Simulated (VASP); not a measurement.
# MgCdC4N4 (P-43m) in VASP: a series of runs, part 3 of 3

VASP 6.6.1.

### 5 Single point, PBE

This run uses another cell than the first one, of 22.23 Å³/atom.

The input, INCAR:

```
SYSTEM = MgCdC4N4
PREC = Accurate
ENCUT = 840
EDIFF = 1E-6
ISMEAR = 0
SIGMA = 0.1
LREAL = .False.
LASPH = .True.
NELM = 120
ALGO = Normal
ISIF = 2
LWAVE = .False.
LCHARG = .False.
GGA = PE
NBANDS = 44
GGA_COMPAT = .False.
```

The input, KPOINTS:

```
Automatic mesh
0
Gamma
  4 4 4
  0 0 0
```

The input, POSCAR:

```
MgCdC4N4
1.0
    6.0575590200      0.0000000000      0.0000000000
    0.0000000000      6.0575590200      0.0000000000
    0.0000000000      0.0000000000      6.0575590200
Mg Cd C N
1 1 4 4
Direct
    0.5000000000      0.5000000000      0.5000000000
    0.0000000000      0.0000000000      0.0000000000
    0.1907167400      0.1907167400      0.1907167400
    0.1907167400      0.8092832600      0.8092832600
    0.8092832600      0.1907167400      0.8092832600
    0.8092832600      0.8092832600      0.1907167400
    0.3022302700      0.3022302700      0.3022302700
    0.3022302700      0.6977697300      0.6977697300
    0.6977697300      0.3022302700      0.6977697300
    0.6977697300      0.6977697300      0.3022302700
```

Potentials or basis: VASP PAW PBE potentials, release 64 (Mg_sv, Cd_sv_GW, C, N).

Started as:

```sh
cat potpaw_PBE.64/Mg_sv/POTCAR potpaw_PBE.64/Cd_sv_GW/POTCAR potpaw_PBE.64/C/POTCAR potpaw_PBE.64/N/POTCAR > POTCAR
mpirun -np 1 vasp_std > vasp.out
```

OUTCAR:

```text
SYSTEM = MgCdC4N4
   PREC = Accurate
   ENCUT = 840
   EDIFF = 1E-6
   ISMEAR = 0
   LREAL = .False.
   LASPH = .True.
   NELM = 120
   ISIF = 2
   GGA = PE

 ion  position               nearest neighbor table
   1  0.500  0.500  0.500-
   2  0.000  0.000  0.000-   3 2.00   4 2.00   5 2.00   6 2.00
   3  0.191  0.191  0.191-   7 1.17   2 2.00
   4  0.191  0.809  0.809-   8 1.17   2 2.00
   5  0.809  0.191  0.809-   9 1.17   2 2.00
   6  0.809  0.809  0.191-  10 1.17   2 2.00
   7  0.302  0.302  0.302-   3 1.17
   8  0.302  0.698  0.698-   4 1.17
   9  0.698  0.302  0.698-   5 1.17
[... 671 lines left out ...]
  in kB       46.5106790     46.5106790     46.5106790     -0.0000000     -0.0000000      0.0000000
  external PRESSURE =      46.5106790 kB  Pullay stress =       0.0000000 kB

 VOLUME and BASIS-vectors are now :
 -----------------------------------------------------------------------------
  energy-cutoff  :      840.00
  volume of cell :      222.28
      direct lattice vectors                 reciprocal lattice vectors
     6.057559020  0.000000000  0.000000000     0.165082997  0.000000000  0.000000000
     0.000000000  6.057559020  0.000000000     0.000000000  0.165082997  0.000000000
     0.000000000  0.000000000  6.057559020     0.000000000  0.000000000  0.165082997

 POSITION                                       TOTAL-FORCE (eV/Angst)
 -----------------------------------------------------------------------------------
      3.02878      3.02878      3.02878        -0.000000     -0.000000      0.000000
      0.00000      0.00000      0.00000        -0.000000     -0.000000      0.000000
      1.15528      1.15528      1.15528         1.761618      1.761618      1.761618
      1.15528      4.90228      4.90228         1.761618     -1.761618     -1.761618
      4.90228      1.15528      4.90228        -1.761618      1.761618     -1.761618
      4.90228      4.90228      1.15528        -1.761618     -1.761618      1.761618
      1.83078      1.83078      1.83078        -0.007510     -0.007510     -0.007510
      1.83078      4.22678      4.22678        -0.007510      0.007510      0.007510
      4.22678      1.83078      4.22678         0.007510     -0.007510      0.007510
      4.22678      4.22678      1.83078         0.007510      0.007510     -0.007510
 -----------------------------------------------------------------------------------
    total drift:                               -0.000000     -0.000000      0.000000

  FREE ENERGIE OF THE ION-ELECTRON SYSTEM (eV)
  ---------------------------------------------------
  free  energy   TOTEN  =       -70.8471018016 eV

  energy  without entropy=      -70.8471018016  energy(sigma->0) =      -70.84710180
```

OSZICAR:

```text
N       E                     dE             d eps       ncg     rms          rms(c)
DAV:   1     0.103852483190E+04    0.10385E+04   -0.41435E+04   992   0.209E+03
DAV:   2     0.896215449509E+02   -0.94890E+03   -0.86598E+03   936   0.591E+02
DAV:   3    -0.651994928022E+02   -0.15482E+03   -0.15229E+03  1368   0.246E+02
DAV:   4    -0.787830564142E+02   -0.13584E+02   -0.13438E+02  1360   0.661E+01
DAV:   5    -0.801273185930E+02   -0.13443E+01   -0.13400E+01  1432   0.170E+01    0.503E+01
DAV:   6    -0.716162648881E+02    0.85111E+01   -0.19717E+01  1408   0.709E+01    0.356E+01
DAV:   7    -0.709546764767E+02    0.66159E+00   -0.10833E+01  1236   0.201E+01    0.186E+01
DAV:   8    -0.709932597959E+02   -0.38583E-01   -0.17730E+00  1220   0.899E+00    0.281E+00
DAV:   9    -0.708447529497E+02    0.14851E+00   -0.50803E-01  1160   0.475E+00    0.853E-01
DAV:  10    -0.708470285864E+02   -0.22756E-02   -0.72586E-02  1408   0.184E+00    0.355E-01
DAV:  11    -0.708470856000E+02   -0.57014E-04   -0.87477E-03  1280   0.654E-01    0.154E-01
DAV:  12    -0.708470692848E+02    0.16315E-04   -0.73268E-04  1160   0.183E-01    0.645E-02
DAV:  13    -0.708471002162E+02   -0.30931E-04   -0.15733E-04  1384   0.151E-01    0.408E-02
DAV:  14    -0.708471001324E+02    0.83734E-07   -0.12208E-05  1208   0.426E-02    0.164E-02
DAV:  15    -0.708471017803E+02   -0.16479E-05   -0.27380E-06   800   0.221E-02    0.333E-03
DAV:  16    -0.708471018016E+02   -0.21233E-07   -0.63408E-07   584   0.800E-03
   1 F= -.70847102E+02 E0= -.70847102E+02  d E =-.351443E-19
```

stdout:

```text
POSCAR found type information on POSCAR MgCdC N
 POSCAR found :  4 types and      10 ions
 scaLAPACK will be used
 LDA part: xc-table for (Slater+PW92), standard interpolation
 POSCAR, INCAR and KPOINTS ok, starting setup
 FFT: planning ... GRIDC
 FFT: planning ... GRID_SOFT
 FFT: planning ... GRID
 WAVECAR not read
 entering main loop
```

It took 3.7 min on 1 thread of AMD EPYC 7R13 (Zen 3), shared host; peak memory 0.62 GiB.

What came out:

```
Free energy            : -70.8471 eV
Pressure               : 4.7 GPa
Largest force          : 3.051 eV/Å
Band gap on the k mesh : 5.81 eV (least direct gap 5.98 eV)
```

Forces in eV/Å, atoms in the order of the input:
```
Mg   0.000  0.000  0.000
Cd   0.000  0.000  0.000
C    1.762  1.762  1.762
C    1.762 -1.762 -1.762
C   -1.762  1.762 -1.762
C   -1.762 -1.762  1.762
N   -0.008 -0.008 -0.008
N   -0.008  0.008  0.008
N    0.008 -0.008  0.008
N    0.008  0.008 -0.008
```

Levels at points of the mesh, in eV from the valence-band top:
```csv
k point,band 30,band 31,band 32,band 33,band 34,band 35,band 36,band 37
"(0.00, 0.00, 0.00)",-1.12,-0.22,-0.22,-0.22,5.81,5.81,5.81,6.50
"(0.50, 0.00, 0.00)",-1.16,-0.22,-0.02,-0.02,6.00,6.00,6.11,6.37
"(0.50, 0.50, 0.00)",-0.90,-0.31,0.00,0.00,6.13,6.29,6.42,6.42
"(0.50, 0.50, 0.50)",-1.01,-0.24,-0.24,-0.24,6.27,6.27,6.27,6.57
```

Caveat: the cell stands under pressure; forces of over 1 eV/Å act on the atoms, so gaps and moduli don't describe the material at rest.

### 6 Summary

```csv
potentials or basis,cell,k mesh,cutoff (eV),smearing,gap on the mesh (eV),pressure (GPa),largest force (eV/Å)
"VASP PAW PBE potentials, release 64 (Mg_sv, Cd_sv_GW, C, N)","a = 6.265 Å, 10 atoms, atomic positions A",4 × 4 × 4,840,gaussian 0.1 eV,6.15,0.6,0.41
"VASP PAW PBE potentials, release 64 (Mg_sv, Cd_sv_GW, C, N)","a = 6.281 Å, 10 atoms, atomic positions B",4 × 4 × 4,840,gaussian 0.02 eV,6.15,0.3,0.40
"VASP PAW PBE potentials, release 64 (Mg, Cd, C, N)","a = 6.281 Å, 10 atoms, atomic positions B","4 × 4 × 4, shifted",600,gaussian 0.02 eV,6.20,0.3,0.42
"VASP PAW PBE potentials, release 64 (Mg_sv, Cd_sv_GW, C, N)","a = 6.058 Å, 10 atoms, atomic positions C",4 × 4 × 4,840,gaussian 0.1 eV,5.81,4.7,3.05
```

Alike in all rows: task single point; level PBE; no spin polarisation.

Caveats: a shifted mesh leaves out Γ, where band edges can lie (at least some runs); the cell stands under pressure (at least some runs); forces of over 1 eV/Å act on the atoms, so gaps and moduli don't describe the material at rest (at least some runs).

Absolute energies hang on the potentials; compare differences alone.
